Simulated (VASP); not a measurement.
Wanted: the native input for a VASP 6.6.1 run.

```
Task                   : single point
Functional             : PBE
Potentials or basis    : VASP PAW PBE potentials, release 64 (Si, B)
Cutoff                 : 500 eV
k mesh                 : 4 × 4 × 4
Occupations            : gaussian, width 0.1 eV
Spin                   : no spin polarisation
Dipole correction      : no
Further INCAR settings : ALGO = Normal; EDIFF = 1e-06; NBANDS = 25
```

The structure of Si3B lies in POSCAR:

```
Si3B
1.0
    4.3156570310      0.0000000000      0.0000000000
    0.0000000000      4.9574780208      0.0000000000
    0.0000000000      0.0000000000      5.1121869951
Si B
6 2
Direct
    0.5000000000      0.7536477514      0.0924066729
    0.5000000000      0.2463522486      0.0924066729
    0.0000000000      0.7463522486      0.9075933271
    0.0000000000      0.2536477514      0.9075933271
    0.0000000000      0.5000000000      0.4862824750
    0.5000000000      0.0000000000      0.5137175250
    0.5000000000      0.5000000000      0.4148711619
    0.0000000000      0.0000000000      0.5851288381
```

The cell was generated, and may not be a known phase.

One way to write it, as run:

INCAR

```
PREC = Accurate
ENCUT = 500
EDIFF = 1E-6
ISMEAR = 0
SIGMA = 0.1
LREAL = False
LASPH = True
NELM = 120
ALGO = Normal
ISIF = 2
LWAVE = False
LCHARG = False
GGA = PE
NBANDS = 25
GGA_COMPAT = False
```

KPOINTS

```
regular mesh
0
Gamma
  4 4 4
```

Potentials or basis: VASP PAW PBE potentials, release 64 (Si, B).

Launch:

```sh
$ cat potpaw_PBE.64/Si/POTCAR potpaw_PBE.64/B/POTCAR > POTCAR
$ mpirun -np 1 vasp_std > vasp.out
```

It gave:

```
Pressure               : 1.2 GPa
Largest force          : 0.214 eV/Å
Band gap on the k mesh : zero (bands 15 and 16 overlap by 2.73 eV)
```

Caveat: the k points lie up to 0.36 Å⁻¹ apart, too coarse for converged energies and pressures of a metal.

Run time: 54 s on 1 thread of Intel Xeon 8481C, on a shared host, peak memory 0.22 GiB.
